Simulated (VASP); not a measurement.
TaAs3, 4 atoms in the cell. Symmetry: Fm-3m, No. 225, cubic system. Conventional cell: a = 6.603 Å, b = 6.603 Å, c = 6.603 Å, α = 90.00°, β = 90.00°, γ = 90.00°. Ta (site symmetry m-3m) has 14 As at 2.86 to 3.30 Å within 3.8 Å. Within 3.8 Å of As (site symmetry -43m) lie 4 Ta at 2.86 Å and 10 As at 2.86 to 3.30 Å. Within 3.8 Å of As (site symmetry m-3m) lie 8 As at 2.86 Å and 6 Ta at 3.30 Å. The cell was generated, and may not be a known phase.

- Program: VASP 6.6.1
- Task: single point
- Functional: PBE
- Potentials or basis: VASP PAW PBE potentials, release 64 (Ta_pv, As)
- Cutoff: 500 eV
- k mesh: 5 × 5 × 5
- Occupations: gaussian, width 0.2 eV
- Spin: no spin polarisation
- Dipole correction: no
- Further INCAR settings: ALGO = Normal; EDIFF = 1e-06; NBANDS = 21

Potentials or basis: VASP PAW PBE potentials, release 64 (Ta_pv, As).

Launch:

```console
$ cat potpaw_PBE.64/Ta_pv/POTCAR potpaw_PBE.64/As/POTCAR > POTCAR
$ mpirun -np 1 vasp_std > vasp.out
```

Hardware: 1 thread of Intel Xeon 8481C, with other jobs on the host.

How long does it take, and how much memory?

Run time: 19 s on 1 thread of Intel Xeon 8481C (shared host), peak memory 0.21 GiB. Counts: scf iterations 13, k points 10.
